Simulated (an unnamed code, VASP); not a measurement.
## B3I2 in VASP and in the unnamed code

The input INCAR:

```
ALGO     = Normal         # electronic algorithm
EDIFF    = 1E-6           # SCF threshold, eV
EDIFFG   = -0.01          # ionic threshold
ENCUT    = 600            # plane-wave cutoff, eV
GGA      = PE             # functional
IBRION   = 2              # ionic algorithm
ISIF     = 3              # what is computed and relaxed
ISMEAR   = 0              # smearing method
LASPH    = T              # aspherical terms in the spheres
LCHARG   = F              # write CHGCAR
LREAL    = F              # projectors in reciprocal space
LWAVE    = F              # write WAVECAR
NELM     = 80             # most SCF steps
NSW      = 100            # ionic steps
PREC     = Accurate       # precision mode
SIGMA    = 0.1            # smearing width, eV
```

The input KPOINTS:

```
k-points
0
Gamma
  10 10 8
```

The input POSCAR:

```
B3I2
1.0
    4.2427870893      0.0000000000      0.0000000000
    0.0000000000      4.2427870893      0.0000000000
    0.0000000000      0.0000000000      5.3916122871
B I
3 2
Direct
    0.0000000000      0.5000000000      0.4199321582
    0.5000000000      0.0000000000      0.4199321582
    0.5000000000      0.5000000000      0.3920545016
    0.0000000000      0.5000000000      0.8472372560
    0.5000000000      0.0000000000      0.8472372560
```

Input for the unnamed code:

```yaml
crystal:
  lattice:
    - [4.2427870893, 0.0, 0.0]
    - [0.0, 4.2427870893, 0.0]
    - [0.0, 0.0, 5.3916122871]
  atoms:
    - { symbol: B, position: [0.0, 0.5, 0.4199321582] }
    - { symbol: B, position: [0.5, 0.0, 0.4199321582] }
    - { symbol: B, position: [0.5, 0.5, 0.3920545016] }
    - { symbol: I, position: [0.0, 0.5, 0.847237256] }
    - { symbol: I, position: [0.5, 0.0, 0.847237256] }
basis:
  ecutwfc: 420
kpoints:
  mp_grid: { grid: [10, 10, 8] }
hamiltonian:
  xc: pbe
scf:
  occupations: { method: gaussian, width: 0.1 }
output:
  forces: true
  stress: true
  eigenvalues: true
  write_density: true
  write_potential: true
  elf: true
  volumetric_format: npy
relax:
  adjacent_minimum: "off"
  f_tol: 0.01
  max_steps: 80
  cell: { stress_tol: 0.05 }
```

Alike in both runs: task relaxation of cell and atoms; functional PBE; k mesh 10 × 10 × 8; occupations gaussian, width 0.1 eV; no spin polarisation.

```csv
,VASP,unnamed code
version,VASP 6.6.1,unnamed code
potentials or method,"VASP PAW PBE potentials, release 64 (B, I)","scalar-relativistic, plane waves, PAW"
plane-wave cutoff (eV),600,420
valence electrons in the cell,23,43
```

```tsv
	VASP	unnamed code	unnamed code less VASP
gap on the k mesh at the Fermi level, each at its own relaxed structure (eV)	none	none	-
relaxed volume (Å³/atom)	19.20	19.29	+0.088
relaxed length of the cell vector where the two differ most in proportion (Å)	4.219	4.231	+0.0114
```

A gap of «none» marks a metal or a gap that the smearing closes. VASP's potentials hold 23 valence electrons a cell and the unnamed code's 43, so a difference there can come from the potentials and not from the codes.

Spin-orbit coupling is off throughout.

Run times:

|  | VASP | unnamed code |
| --- | --- | --- |
| wall time | not given | 92 s |
| run on | 1 core | 1 thread |
| processor | AMD EPYC 9R45 (Zen 5) | Intel Xeon Platinum 8581C (Emerald Rapids) |
| launch command | `mpirun -np 1 vasp_std > vasp.out` | `dft run input.yaml --threads 1 --pin off --max-ram 2560MiB --backend cpu --events-out ev --progress --plain --runs-dir out` |

Each run was timed once on a host shared with other jobs, which can slow it. The unnamed code's time covers its whole relaxation, of 7 steps. The unnamed code was a development build.
